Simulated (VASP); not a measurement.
# Si20H10CF2 in VASP: single point with PBEsol

Aim: the single point of Si20H10CF2 with PBEsol.

Program: VASP 6.6.1. These are calculated values, not measurements. Logs are shortened: lines on timing, memory, paths and dates and some standing lists are left out, and cuts for length are marked.

## Step 1: The cell of the first run

The cell holds a slab with vacuum, 33 atoms: a = 7.679 Å, b = 7.679 Å, c = 22.254 Å, α = 90.00°, β = 90.00°, γ = 90.00°.

## Step 2: Single point, PBEsol

The input, INCAR:

```
ALGO = Normal
EDIFF = 1E-6
ENCUT = 1010
GGA = PS
GGA_COMPAT = False
ISIF = 2
ISMEAR = -1
LASPH = True
LCHARG = True
LELF = True
LREAL = Auto
LVHAR = True
LWAVE = False
NBANDS = 76
NELM = 120
NELMDL = -8
PREC = Accurate
SIGMA = 0.05
```

The input, KPOINTS:

```
k-points
0
Gamma
  1 1 1
```

The input, POSCAR:

```
Si20H10CF2
1.0
    7.6791800000      0.0000000000      0.0000000000
    0.0000000000      7.6791800000      0.0000000000
    0.0000000000      0.0000000000     22.2543620000
H Si C F
10 20 1 2
Direct
    0.4093926695      0.0000000000      0.0449350109
    0.0906086327      0.0000000000      0.0449350109
    0.9093939718      0.0000000000      0.0449350109
    0.5906099349      0.0000000000      0.0449350109
    0.4093926695      0.5000013022      0.0449350109
    0.0906086327      0.5000013022      0.0449350109
    0.9093939718      0.5000013022      0.0449350109
    0.5906099349      0.5000013022      0.0449350109
    0.2423435836      0.4731494769      0.3816914635
    0.7745097784      0.4922530791      0.3778809745
    0.2500006511      0.0000000000      0.0838262629
    0.7500019533      0.0000000000      0.0838262629
    0.2500006511      0.5000013022      0.0838262629
    0.7500019533      0.5000013022      0.0838262629
    0.2499615844      0.2470185619      0.1419946346
    0.7499498644      0.2472529619      0.1419901411
    0.2499615844      0.7516687980      0.1470722908
    0.7500800867      0.7514474202      0.1470992518
   -0.0002734667      0.2513419402      0.1981499178
    0.5001185022      0.2513028735      0.1983880733
    0.0000781333      0.7580236431      0.2097746051
    0.5001054800      0.7579455098      0.2099768126
    0.0000130222      0.0068366675      0.2681092363
    0.4999752578      0.0070320008      0.2680283533
    0.0012240890      0.4890626343      0.2600928303
    0.5001054800      0.4890365898      0.2613330366
    0.2502350511      0.0892543214      0.3085732136
    0.7501451978      0.0898793882      0.3087754212
    0.2493104733      0.4112939142      0.3199462649
    0.7531272870      0.4134425811      0.3190520582
    0.6038014476      0.3229120818      0.4370828514
    0.5227511271      0.4421175178      0.4697416174
    0.7408212856      0.2795610990      0.4699842665
```

Potentials or basis: VASP PAW PBE potentials, release 64 (H_h, Si, C_h, F_h).

Launch:

```console
$ cat potpaw_PBE.64/H_h/POTCAR potpaw_PBE.64/Si/POTCAR potpaw_PBE.64/C_h/POTCAR potpaw_PBE.64/F_h/POTCAR > POTCAR
$ mpirun -np 1 vasp_gam > vasp.out
```

OUTCAR:

```text
EDIFF = 1E-6
   ENCUT = 1010
   GGA = PS
   ISIF = 2
   ISMEAR = -1
   LASPH = True
   LREAL = Auto
   NELM = 120
   NELMDL = -8
   PREC = Accurate

 ion  position               nearest neighbor table
   1  0.409  0.000  0.045-  11 1.50
   2  0.091  0.000  0.045-  11 1.50
   3  0.909  0.000  0.045-  12 1.50
   4  0.591  0.000  0.045-  12 1.50
   5  0.409  0.500  0.045-  13 1.50
   6  0.091  0.500  0.045-  13 1.50
   7  0.909  0.500  0.045-  14 1.50
   8  0.591  0.500  0.045-  14 1.50
   9  0.242  0.473  0.382-  29 1.45
  10  0.775  0.492  0.378-  30 1.45
  11  0.250  0.000  0.084-   1 1.50   2 1.50  15 2.30  17 2.37
  12  0.750  0.000  0.084-   4 1.50   3 1.50  16 2.30  18 2.37
  13  0.250  0.500  0.084-   5 1.50   6 1.50  15 2.33  17 2.39
  14  0.750  0.500  0.084-   8 1.50   7 1.50  16 2.33  18 2.39
  15  0.250  0.247  0.142-  19 2.29  20 2.29  11 2.30  13 2.33
  16  0.750  0.247  0.142-  19 2.29  20 2.29  12 2.30  14 2.33
[... 8 lines left out ...]
  25  0.001  0.489  0.260-  19 2.29  21 2.35  30 2.39  29 2.40
  26  0.500  0.489  0.261-  20 2.30  22 2.36  30 2.40  29 2.40
  27  0.250  0.089  0.309-  24 2.21  23 2.21  29 2.49
  28  0.750  0.090  0.309-  23 2.22  24 2.22  30 2.50
  29  0.249  0.411  0.320-   9 1.45  25 2.40  26 2.40  27 2.49
  30  0.753  0.413  0.319-  10 1.45  25 2.39  26 2.40  28 2.50
  31  0.604  0.323  0.437-  32 1.32  33 1.32
  32  0.523  0.442  0.470-  31 1.32
  33  0.741  0.280  0.470-  31 1.32

  LATTYP: Found a simple tetragonal cell.
 ALAT       =     7.6791800000
 C/A-ratio  =     2.8980128087

  Lattice vectors:

 A1 = (   7.6791800000,   0.0000000000,   0.0000000000)
 A2 = (   0.0000000000,   7.6791800000,   0.0000000000)
 A3 = (   0.0000000000,   0.0000000000,  22.2543620000)

Analysis of symmetry for initial positions (statically):
=====================================================================
 Subroutine PRICEL returns:
 Original cell was already a primitive cell.

 Routine SETGRP: Setting up the symmetry group for a
 simple tetragonal supercell.

 Subroutine GETGRP returns: Found  1 space group operations
 (whereof  1 operations were pure point group operations)
 out of a pool of 16 trial point group operations.

The static configuration has the point symmetry C_1 .

Analysis of symmetry for dynamics (positions and initial velocities):
=====================================================================
 Subroutine PRICEL returns:
[... 146 lines left out ...]
   NELM   =    120;   NELMIN=  2; NELMDL= -8     # of ELM steps
   EDIFF  = 0.1E-05   stopping-criterion for ELM
   LREAL  =      T    real-space projection
   EDIFFG = 0.1E-04   stopping-criterion for IOM
   NSW    =      0    number of steps for IOM
[... 5 lines left out ...]
   TEBEG  =    0.0;   TEEND  =   0.0 temperature during run
   PSTRESS=    0.0 pullay stress
   NELECT =     108.0000    total number of electrons
   NUPDOWN=      -1.0000    fix difference up-down
   EMIN   =  10.00;   EMAX   =-10.00  energy-range for DOS
   EFERMI =   0.00;   METHOD = LEGACY
   ISMEAR =    -1;   SIGMA  =   0.05  broadening in eV -4-tet -1-fermi 0-gaus
   EFERMI_NEDOS =   21; number of points for ismear=-14 and -15
   IALGO  =     38    algorithm
   IMIX   =      4    mixing-type and parameters
     AMIX     =   0.40;   BMIX     =  1.00
     AMIX_MAG =   1.60;   BMIX_MAG =  1.00
  volume/ion in A,a.u.               =      39.77       268.37
  Fermi-wavevector in a.u.,A,eV,Ry     =   0.712089  1.345654  6.899122  0.507071
  Thomas-Fermi vector in A             =   1.799373
   LORBIT       =      0    0 simple, 1 ext, 2 COOP (PROOUT), +10 PAW based schemes
   GGA     = PS    functional components
   LHFCALC =     F    Hartree Fock is set to
   AEXX    =    0.0000 exact exchange contribution
   IVDW    =     0    specifies the selected vdW correction
   LEPSILON=     F    determine dielectric tensor
   LRPA    =     F    only Hartree local field effects (RPA)
 non-spin polarized calculation
  energy-cutoff  :     1010.00
  volume of cell :     1312.34
 maximum number of plane-waves:     47788
 NGX is ok and might be reduce to    80

 number of electron     108.0000000 magnetization

 Free energy of the ion-electron system (eV)
  ---------------------------------------------------
  ext. energy  EPLUGINS =         0.00000000
  ---------------------------------------------------
  free energy    TOTEN  =      -149.41651780 eV

  energy without entropy =     -149.39712298  energy(sigma->0) =     -149.40682039

 E-fermi :  -1.0099     XC(G=0):  -4.0613

 val. band max:       -1.2052135411   @ k =   0.0000   0.0000   0.0000
 cond. band min:      -0.8145323435   @ k =   0.0000   0.0000   0.0000
 fundamental gap:      0.3906811976
 Fermi energy:        -1.0098582129

 k-point     1 :       0.0000    0.0000    0.0000
  band No.  band energies     occupation
      1     -29.9008      2.00000
      2     -27.9962      2.00000
      3     -13.9813      2.00000
      4     -12.7674      2.00000
      5     -11.5396      2.00000
      6     -11.2847      2.00000
[... 58 lines left out ...]
     65       1.4102      0.00000
     66       1.4369      0.00000
 [bands above 66 left out]

------------------------ aborting loop because EDIFF is reached ----------------------------------------

  FORCE on cell =-STRESS in cart. coord.  units (eV):
  Direction    XX          YY          ZZ          XY          YZ          ZX
  --------------------------------------------------------------------------------------
  -------------------------------------------------------------------------------------
  Total       34.4572173      6.0878957     -2.6540857      0.2431545      3.5078317     -0.5941653
  in kB       42.0674261      7.4324662     -3.2402661      0.2968575      4.2825702     -0.7253925
  external PRESSURE =      15.4198754 kB  Pullay stress =       0.0000000 kB

 VOLUME and BASIS-vectors are now :
 -----------------------------------------------------------------------------
  energy-cutoff  :     1010.00
  volume of cell :     1312.34
      direct lattice vectors                 reciprocal lattice vectors
     7.679180000  0.000000000  0.000000000     0.130222237  0.000000000  0.000000000
     0.000000000  7.679180000  0.000000000     0.000000000  0.130222237  0.000000000
     0.000000000  0.000000000 22.254362000     0.000000000  0.000000000  0.044935011

 POSITION                                       TOTAL-FORCE (eV/Angst)
 -----------------------------------------------------------------------------------
      3.14380      0.00000      1.00000        -0.776798     -0.048407      0.046365
      0.69580      0.00000      1.00000         0.791557     -0.047385      0.071095
      6.98340      0.00000      1.00000        -0.795329     -0.049769      0.066799
      4.53540      0.00000      1.00000         0.777963     -0.052464      0.052226
      3.14380      3.83960      1.00000        -0.898820      0.070535      0.092351
      0.69580      3.83960      1.00000         0.898753      0.078409      0.087294
[... 25 lines left out ...]
      4.01430      3.39510     10.45380         0.171447     -0.153394     -0.266595
      5.68890      2.14680     10.45920        -0.255831      0.026617     -0.192370
 -----------------------------------------------------------------------------------
    total drift:                                0.001291      0.026862     -0.021246

  FREE ENERGIE OF THE ION-ELECTRON SYSTEM (eV)
  ---------------------------------------------------
  free  energy   TOTEN  =      -149.4165177959 eV

  energy  without entropy=     -149.3971229798  energy(sigma->0) =     -149.40682039
```

OSZICAR:

```text
N       E                     dE             d eps       ncg     rms          rms(c)
DAV:   1     0.944351496697E+03    0.94435E+03   -0.57717E+04   152   0.187E+03
DAV:   2     0.196210527385E+02   -0.92473E+03   -0.87317E+03   188   0.250E+02
DAV:   3    -0.134553486870E+03   -0.15417E+03   -0.13494E+03   232   0.899E+01
[... 23 lines left out ...]
DAV:  27    -0.149416504548E+03   -0.29943E-04   -0.13487E-06   152   0.242E-03    0.686E-04
DAV:  28    -0.149416512641E+03   -0.80934E-05   -0.31013E-07   144   0.144E-03    0.217E-04
DAV:  29    -0.149416516113E+03   -0.34716E-05   -0.11668E-07   128   0.871E-04    0.230E-04
DAV:  30    -0.149416517509E+03   -0.13959E-05   -0.18085E-08   112   0.528E-04    0.164E-04
DAV:  31    -0.149416517796E+03   -0.28711E-06    0.26183E-08   112   0.378E-04
   1 F= -.14941652E+03 E0= -.14940682E+03  d E =-.193948E-01
```

It took 14 min on 1 thread of Intel Xeon Platinum 8259CL at 2.50GHz (Skylake/Cascade Lake), shared host; peak memory 2.3 GiB.

What came out:

| Quantity | Value |
| --- | --- |
| Free energy | -149.4165 eV |
| Largest force | 2.120 eV/Å |

Forces on the atoms (eV/Å):
```
H   -0.777 -0.048  0.046
H    0.792 -0.047  0.071
H   -0.795 -0.050  0.067
H    0.778 -0.052  0.052
H   -0.899  0.071  0.092
H    0.899  0.078  0.087
H   -0.900  0.075  0.086
H    0.901  0.076  0.087
H   -0.023  0.192  0.808
H    0.075  0.313  0.928
Si   0.039 -0.371 -0.027
Si  -0.016 -0.373 -0.013
Si  -0.008  0.198  0.278
Si   0.000  0.205  0.260
Si   0.016  0.264 -0.311
Si  -0.015  0.252 -0.314
Si   0.018  0.055  0.005
Si  -0.003  0.045  0.013
Si  -0.005 -0.327  0.277
Si  -0.015 -0.275  0.334
Si  -0.014 -0.912 -0.349
Si   0.009 -0.958 -0.331
Si   0.027 -0.173 -0.985
Si   0.008 -0.088 -0.970
Si   0.151  0.509  0.800
Si   0.010  0.467  0.938
Si  -0.022  1.195  1.005
Si   0.047  1.198  1.027
Si   0.057 -0.610 -1.948
Si  -0.224 -0.754 -1.968
C   -0.025 -0.028  0.411
F    0.171 -0.153 -0.267
F   -0.256  0.027 -0.192
```

Levels at points of the mesh, in eV from the Fermi level:
| k point | band 50 | band 51 | band 52 | band 53 | band 54 | band 55 | band 56 | band 57 | band 58 | band 59 |
| --- | --- | --- | --- | --- | --- | --- | --- | --- | --- | --- |
| (0.00, 0.00, 0.00) | -1.08 | -0.99 | -0.97 | -0.57 | -0.20 | 0.20 | 0.79 | 0.90 | 1.29 | 1.32 |

Caveat: the k points lie up to 0.82 Å⁻¹ apart, too coarse for converged energies, forces and pressures; there is no dipole correction, which matters where the two faces differ; the PAW data sets were made with another functional, which shifts forces and pressure a little.
